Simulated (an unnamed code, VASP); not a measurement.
## Bi2Se3 in VASP and in the unnamed code

File POSCAR:

```
Bi2Se3
1.0
    2.0297598977      1.1718824233      9.5592298923
   -2.0297598977      1.1718824233      9.5592298923
    0.0000000000     -2.3437648466      9.5592298923
Bi Se
2 3
Direct
    0.4006717471      0.4006717471      0.4006717471
    0.5993282529      0.5993282529      0.5993282529
    0.2108155980      0.2108155980      0.2108155980
    0.7891844020      0.7891844020      0.7891844020
    0.0000000000      0.0000000000      0.0000000000
```

INCAR.step1

```
SYSTEM = Bi2Se3
PREC     = Accurate       ! precision mode
ENCUT    = 550            ! plane-wave cutoff, eV
ISMEAR   = 0              ! smearing method
SIGMA    = 0.01           ! smearing width, eV
LREAL    = .FALSE.        ! projectors in reciprocal space
LASPH    = .TRUE.         ! aspherical terms in the spheres
NELM     = 120            ! most SCF steps
NBANDS   = 32             ! bands
GGA      = PE             ! functional
ALGO     = Normal         ! electronic algorithm
EDIFF    = 1E-5           ! SCF threshold, eV
LWAVE    = .TRUE.         ! write WAVECAR
LCHARG   = .FALSE.        ! write CHGCAR
GGA_COMPAT= .FALSE.      
KPAR     = 8
```

File INCAR.step2:

```
SYSTEM = Bi2Se3
PREC     = Accurate       ! precision mode
ENCUT    = 550            ! plane-wave cutoff, eV
EDIFF    = 1E-6           ! SCF threshold, eV
ISMEAR   = 0              ! smearing method
SIGMA    = 0.01           ! smearing width, eV
LREAL    = .FALSE.        ! projectors in reciprocal space
LASPH    = .TRUE.         ! aspherical terms in the spheres
NELM     = 120            ! most SCF steps
ALGO     = Normal         ! electronic algorithm
ISIF     = 2              ! what is computed and relaxed
LWAVE    = .FALSE.        ! write WAVECAR
LCHARG   = .FALSE.        ! write CHGCAR
METAGGA  = R2SCAN         ! meta-GGA
LMIXTAU  = .TRUE.       
NBANDS   = 32             ! bands
ISTART   = 1            
GGA_COMPAT= .FALSE.      
KPAR     = 8
```

File KPOINTS:

```
Automatic mesh
0
G
  8 8 8
  0 0 0
```

Input for the unnamed code:

```yaml
crystal:
  lattice:
    - [2.0297598977, 1.1718824233, 9.5592298923]
    - [-2.0297598977, 1.1718824233, 9.5592298923]
    - [0.0, -2.3437648466, 9.5592298923]
  atoms:
    - { symbol: Bi, position: [0.4006717471, 0.4006717471, 0.4006717471] }
    - { symbol: Bi, position: [0.5993282529, 0.5993282529, 0.5993282529] }
    - { symbol: Se, position: [0.210815598, 0.210815598, 0.210815598] }
    - { symbol: Se, position: [0.789184402, 0.789184402, 0.789184402] }
    - { symbol: Se, position: [0.0, 0.0, 0.0] }
kpoints:
  mp_grid: { grid: [8, 8, 8] }
  band_path:
    path:
      - [0.0, 0.0, 0.0]
      - [0.5, 0.5, 0.5]
      - [0.8233141803, 0.1766858197, 0.5]
      - [0.5, -0.1766858197, 0.1766858197]
      - [0.5, 0.0, 0.0]
      - [0.3383429098, -0.3383429098, 0.0]
      - [0.6616570902, 0.0, 0.3383429098]
      - [0.5, 0.0, 0.5]
    npoints: 1
hamiltonian:
  xc: r2scan
scf:
  occupations: { method: fixed }
  n_extra_bands: 5
output:
  forces: true
  stress: true
  eigenvalues: true
  write_density: true
  write_potential: true
  elf: true
  volumetric_format: npy
```

Change from the starting cell: hydrostatic strain -2.0%.

Alike in both runs: task single point; functional r2SCAN; k mesh 8 × 8 × 8; no spin polarisation.

|  | VASP | unnamed code |
| --- | --- | --- |
| version | VASP 6.6.1 | unnamed code |
| potentials or method | VASP PAW PBE potentials, release 64 (Bi_d, Se) | plane waves, PAW |
| plane-wave cutoff (eV) | 550 | 500 |
| occupations | gaussian, width 0.01 eV | fixed |
| valence electrons in the cell | 48 | 78 |

|  | VASP | unnamed code | unnamed code less VASP |
| --- | --- | --- | --- |
| gap on the k mesh at the Fermi level (eV) | 0.50 | 0.50 | +0.003 |
| pressure (GPa) | 3.9 | 3.8 | -0.03 |
| traceless stress, the component that is largest in VASP (GPa) | -0.68 | -0.67 | +0.003 |
| rms of the force components (eV/Å) | 0.012 | 0.020 | +0.0080 |

VASP's potentials were made for PBE, not for r2SCAN. Atom by atom the forces differ by 0.008 eV/Å (rms over components). VASP's potentials hold 48 valence electrons a cell and the unnamed code's 78, so a difference there can come from the potentials and not from the codes.

Spin-orbit coupling is off throughout.

How long it took:

|  | VASP | unnamed code |
| --- | --- | --- |
| wall time | not given | 23 s |
| run on | 8 cores (one MPI rank each) | 2 threads |
| processor | Intel Xeon Platinum 8375C (Ice Lake) | AMD EPYC 7R13 (Zen 3) |
| launch command | `mpirun -np 8 vasp_std > vasp.out` | `dft run input.yaml --threads 2 --pin off --max-ram 20275MiB --backend cpu --events-out ev --progress --plain --runs-dir out` |

Each time is that of a single run on a shared host, so it is rough. A run may also have computed things that aren't shown. The unnamed code was a development build.
